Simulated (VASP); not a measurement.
# Cr (P6_3/mmc) in VASP: single point with PBEsol

Aim: the single point of Cr with PBEsol.

Everything below comes from runs of VASP 6.6.1. Logs are shortened: lines on timing, memory, paths and dates and some standing lists are left out, and cuts for length are marked.

### 1 The cell of the first run

It takes space group P6_3/mmc (No. 194, hexagonal). Conventional cell: a = 2.714 Å, b = 2.714 Å, c = 4.410 Å, α = 90.00°, β = 90.00°, γ = 120.00°. Cr (site symmetry -6m2) has 12 Cr at 2.71 Å within 3.6 Å.

This isn't the form of Cr at room conditions, which is bcc.

### 2 Single point, PBEsol, collinear spin, ferromagnetic start

File INCAR:

```
SYSTEM = Cr
ALGO = Normal
EDIFF = 1E-6
ENCUT = 500
GGA = PS
GGA_COMPAT = .False.
ISIF = 2
ISMEAR = -1
ISPIN = 2
LASPH = .True.
LCHARG = .True.
LELF = .True.
LMAXMIX = 4
LORBIT = 11
LREAL = .False.
LVHAR = .True.
LWAVE = .False.
MAGMOM = 3.9 3.9
NBANDS = 23
NELM = 200
PREC = Accurate
SIGMA = 0.1
```

File KPOINTS:

```
k-points
0
Gamma
  9 9 5
  0 0 0
```

File POSCAR:

```
Cr
1.0
    2.7140000000      0.0000000000      0.0000000000
   -1.3570000000      2.3503900000      0.0000000000
    0.0000000000      0.0000000000      4.4100000000
Cr
2
Direct
    0.3333333333      0.6666666667      0.2500000000
    0.6666666667      0.3333333333      0.7500000000
```

Potentials or basis: VASP PAW PBE potentials, release 64 (Cr_pv).

The run is started by

```bash
cat potpaw_PBE.64/Cr_pv/POTCAR > POTCAR
mpirun -np 1 vasp_std > vasp.out
```

OUTCAR:

```text
SYSTEM = Cr
   EDIFF = 1E-6
   ENCUT = 500
   GGA = PS
   ISIF = 2
   ISMEAR = -1
   ISPIN = 2
   LASPH = .True.
   LORBIT = 11
   LREAL = .False.
   NELM = 200
   PREC = Accurate

 ion  position               nearest neighbor table
   1  0.333  0.667  0.250-   2 2.71   2 2.71   2 2.71   2 2.71   2 2.71   2 2.71
   2  0.667  0.333  0.750-   1 2.71   1 2.71   1 2.71   1 2.71   1 2.71   1 2.71

  LATTYP: Found a hexagonal cell.
 ALAT       =     2.7140000000
 C/A-ratio  =     1.6249078850

  Lattice vectors:

 A1 = (   2.7140000000,   0.0000000000,   0.0000000000)
 A2 = (  -1.3570000000,   2.3503900000,   0.0000000000)
 A3 = (   0.0000000000,   0.0000000000,   4.4100000000)

Analysis of symmetry for initial positions (statically):
=====================================================================
 Subroutine PRICEL returns:
 Original cell was already a primitive cell.

 Routine SETGRP: Setting up the symmetry group for a
 hexagonal supercell.

 Subroutine GETGRP returns: Found 24 space group operations
 (whereof 12 operations were pure point group operations)
 out of a pool of 24 trial point group operations.

The static configuration has the point symmetry D_3d.
 The point group associated with its full space group is D_6h.

Analysis of symmetry for dynamics (positions and initial velocities):
=====================================================================
 Subroutine PRICEL returns:
 Original cell was already a primitive cell.

 Routine SETGRP: Setting up the symmetry group for a
 hexagonal supercell.

 Subroutine GETGRP returns: Found 24 space group operations
 (whereof 12 operations were pure point group operations)
 out of a pool of 24 trial point group operations.

The dynamic configuration has the point symmetry D_3d.
 The point group associated with its full space group is D_6h.

Analysis of structural, dynamic, and magnetic symmetry:
=====================================================================
 Subroutine PRICEL returns:
 Original cell was already a primitive cell.

 Routine SETGRP: Setting up the symmetry group for a
 hexagonal supercell.

 Subroutine GETGRP returns: Found 24 space group operations
 (whereof 12 operations were pure point group operations)
 out of a pool of 24 trial point group operations.

The overall configuration has the point symmetry D_3d.
 The point group associated with its full space group is D_6h.

 Subroutine INISYM returns: Found 24 space group operations
 (whereof 12 operations are pure point group operations),
 and found     1 'primitive' translations

----------------------------------------------------------------------------------------

                                     Primitive cell

  volume of cell :      28.1312

  direct lattice vectors                    reciprocal lattice vectors
     2.714000000  0.000000000  0.000000000     0.368459838  0.212730653  0.000000000
    -1.357000000  2.350390000  0.000000000     0.000000000  0.425461306  0.000000000
     0.000000000  0.000000000  4.410000000     0.000000000  0.000000000  0.226757370

  length of vectors
     2.714000000  2.713997449  4.410000000     0.425460906  0.425461306  0.226757370

  position of ions in fractional coordinates (direct lattice)
     0.333333333  0.666666667  0.250000000
     0.666666667  0.333333333  0.750000000

  ion indices of the primitive-cell ions
   primitive index   ion index
                 1           1
                 2           2

----------------------------------------------------------------------------------------

 KPOINTS: k-points

Automatic generation of k-mesh.
 Grid dimensions read from file:
 generate k-points for:    9    9    5

 Generating k-lattice:

  Cartesian coordinates                     Fractional coordinates (reciprocal lattice)
     0.040939982  0.023636739  0.000000000     0.111111111  0.000000000  0.000000000
     0.000000000  0.047273478  0.000000000     0.000000000  0.111111111  0.000000000
     0.000000000  0.000000000  0.045351474     0.000000000  0.000000000  0.200000000

  Length of vectors
     0.047273434  0.047273478  0.045351474

  Shift w.r.t. Gamma in fractional coordinates (k-lattice)
     0.000000000  0.000000000  0.000000000

 Subroutine IBZKPT returns following result:
 ===========================================

 Found     36 irreducible k-points:

 Following reciprocal coordinates:
            Coordinates               Weight
  0.000000  0.000000  0.000000      1.000000
  0.111111  0.000000  0.000000      6.000000
  0.222222  0.000000  0.000000      6.000000
  0.333333  0.000000  0.000000      6.000000
  0.444444  0.000000  0.000000      6.000000
  0.111111  0.111111  0.000000      6.000000
[... 16 lines left out ...]
  0.333333  0.222222  0.200000     24.000000
  0.333333  0.333333  0.200000      4.000000
 [... further k-points ...]
   k-points           NKPTS =     36   k-points in BZ     NKDIM =     36   number of bands    NBANDS=     23
   number of dos      NEDOS =    301   number of ions     NIONS =      2
   total plane-waves  NPLWV =  12800
   dimension x,y,z NGX =    20 NGY =   20 NGZ =   32
   dimension x,y,z NGXF=    40 NGYF=   40 NGZF=   64
   ions per type =               2
   NGX,Y,Z   is equivalent  to a cutoff of  12.25, 12.25, 12.06 a.u.
   NGXF,Y,Z  is equivalent  to a cutoff of  24.50, 24.50, 24.13 a.u.
 SYSTEM =  Cr
   PREC   = accura    normal or accurate (medium, high low for compatibility)
   ISTART =      0    job   : 0-new  1-cont  2-samecut
   ICHARG =      2    charge: 1-file 2-atom 10-const
   ISPIN  =      2    spin polarized calculation?
   LNONCOLLINEAR =      F non collinear calculations
   LSORBIT =      F    spin-orbit coupling
   LASPH  =      T    aspherical Exc in radial PAW
   ENCUT  =  500.0 eV  36.75 Ry    6.06 a.u.   4.95  4.95  8.04*2*pi/ulx,y,z
   NELM   =    200;   NELMIN=  2; NELMDL= -5     # of ELM steps
   EDIFF  = 0.1E-05   stopping-criterion for ELM
   LREAL  =      F    real-space projection
   EDIFFG = 0.1E-04   stopping-criterion for IOM
   NSW    =      0    number of steps for IOM
   IBRION =     -1    ionic relax: 0-MD 1-quasi-New 2-CG
   NFREE  =      0    steps in history (QN), initial steepest desc. (CG)
   ISIF   =      2    stress and relaxation
   ISYM   =      2    0-nonsym 1-usesym 2-fastsym
   POTIM  = 0.5000    time-step for ionic-motion
   TEBEG  =    0.0;   TEEND  =   0.0 temperature during run
   PSTRESS=    0.0 pullay stress
   NELECT =      24.0000    total number of electrons
   NUPDOWN=      -1.0000    fix difference up-down
   EMIN   =  10.00;   EMAX   =-10.00  energy-range for DOS
   EFERMI =   0.00;   METHOD = LEGACY
   ISMEAR =    -1;   SIGMA  =   0.10  broadening in eV -4-tet -1-fermi 0-gaus
   EFERMI_NEDOS =   21; number of points for ismear=-14 and -15
   IALGO  =     38    algorithm
   IMIX   =      4    mixing-type and parameters
     AMIX     =   0.40;   BMIX     =  1.00
     AMIX_MAG =   1.60;   BMIX_MAG =  1.00
  volume/ion in A,a.u.               =      14.07        94.92
  Fermi-wavevector in a.u.,A,eV,Ry     =   1.552682  2.934143 32.801207  2.410821
  Thomas-Fermi vector in A             =   2.657022
   LORBIT       =     11    0 simple, 1 ext, 2 COOP (PROOUT), +10 PAW based schemes
   GGA     = PS    functional components
   LHFCALC =     F    Hartree Fock is set to
   AEXX    =    0.0000 exact exchange contribution
   IVDW    =     0    specifies the selected vdW correction
   LEPSILON=     F    determine dielectric tensor
   LRPA    =     F    only Hartree local field effects (RPA)
 spin polarized calculation
  energy-cutoff  :      500.00
  volume of cell :       28.13
 maximum number of plane-waves:       744
 NGX is ok and might be reduce to    20

 number of electron      23.9999990 magnetization       1.2816825

 Free energy of the ion-electron system (eV)
  ---------------------------------------------------
  ext. energy  EPLUGINS =         0.00000000
  ---------------------------------------------------
  free energy    TOTEN  =       -18.96705987 eV

  energy without entropy =      -18.81344089  energy(sigma->0) =      -18.89025038

 E-fermi :   8.1230     XC(G=0): -12.6956

 val. band max:        8.1143956624   @ k =   0.4444   0.1111   0.2000
 cond. band min:       8.1250748466   @ k =   0.1111   0.0000   0.4000
 fundamental gap:      0.0106791842
 Fermi energy:         8.1230006797

 spin component 1

 k-point     1 :       0.0000    0.0000    0.0000
  band No.  band energies     occupation
      1     -35.0855      1.00000
      2     -34.7238      1.00000
      3     -34.7238      1.00000
      4     -34.6568      1.00000
      5     -34.6568      1.00000
      6     -34.5944      1.00000
[... 15 lines left out ...]
     22      26.0456      0.00000
     23      28.6597      0.00000
[... 575 lines left out ...]
      1     -35.0018      1.00000
      2     -34.9785      1.00000
      3     -34.9785      1.00000
      4     -34.8826      1.00000
      5     -34.7477      1.00000
      6     -34.7477      1.00000
[... 15 lines left out ...]
     22      18.3828      0.00000
     23      19.1413      0.00000

 [... further k-points ...]

 spin component 2

 k-point     1 :       0.0000    0.0000    0.0000
  band No.  band energies     occupation
      1     -34.5309      1.00000
      2     -34.1190      1.00000
      3     -34.1190      1.00000
      4     -34.0512      1.00000
      5     -34.0512      1.00000
      6     -34.0323      1.00000
[... 15 lines left out ...]
     22      26.1822      0.00000
     23      28.8352      0.00000
[... 575 lines left out ...]
      1     -34.4014      1.00000
      2     -34.3863      1.00000
      3     -34.3863      1.00000
      4     -34.2801      1.00000
      5     -34.1799      1.00000
      6     -34.1799      1.00000
[... 15 lines left out ...]
     22      18.7505      0.00000
     23      19.5041      0.00000

 [... further k-points ...]

------------------------ aborting loop because EDIFF is reached ----------------------------------------

  FORCE on cell =-STRESS in cart. coord.  units (eV):
  Direction    XX          YY          ZZ          XY          YZ          ZX
  --------------------------------------------------------------------------------------
  -------------------------------------------------------------------------------------
  Total       -6.0868762     -6.0868610     -5.0428466      0.0000000     -0.0000000      0.0000000
  in kB     -346.6703417   -346.6694727   -287.2089541      0.0000000     -0.0000000      0.0000000
  external PRESSURE =    -326.8495895 kB  Pullay stress =       0.0000000 kB

 VOLUME and BASIS-vectors are now :
 -----------------------------------------------------------------------------
  energy-cutoff  :      500.00
  volume of cell :       28.13
      direct lattice vectors                 reciprocal lattice vectors
     2.714000000  0.000000000  0.000000000     0.368459838  0.212730653  0.000000000
    -1.357000000  2.350390000  0.000000000     0.000000000  0.425461306  0.000000000
     0.000000000  0.000000000  4.410000000     0.000000000  0.000000000  0.226757370

 POSITION                                       TOTAL-FORCE (eV/Angst)
 -----------------------------------------------------------------------------------
     -0.00000      1.56693      1.10250        -0.000000      0.000000      0.000000
      1.35700      0.78346      3.30750         0.000000      0.000000      0.000000
 -----------------------------------------------------------------------------------
    total drift:                                0.000000     -0.000000      0.000000

  FREE ENERGIE OF THE ION-ELECTRON SYSTEM (eV)
  ---------------------------------------------------
  free  energy   TOTEN  =       -18.9670598723 eV

  energy  without entropy=      -18.8134408880  energy(sigma->0) =      -18.89025038

 total charge

# of ion       s       p       d       tot
------------------------------------------
    1        0.376   6.281   4.055  10.712
    2        0.376   6.281   4.055  10.712
--------------------------------------------------
tot          0.752  12.563   8.109  21.424

 magnetization (x)

# of ion       s       p       d       tot
------------------------------------------
    1        0.001   0.016   0.576   0.593
    2        0.001   0.016   0.576   0.593
--------------------------------------------------
tot          0.002   0.033   1.152   1.187
```

It took 33 s on 1 thread of Intel Xeon 8481C, shared host; peak memory 0.16 GiB.

Results:

| Item | Value |
| --- | --- |
| Free energy | -18.9671 eV |
| Pressure | -32.7 GPa |
| Net moment | 1.28 μB per cell |
| Site moments | Cr +0.59 μB |
| Valence electrons inside the program's atomic spheres | Cr 10.71 |

Caveat: the stress differs along the axes, from -35 to -29 GPa; an empty level that is flat over the whole mesh can mark a ghost state of the potentials, or a narrow d or f band; the PAW data sets were made with another functional, which shifts forces and pressure a little.
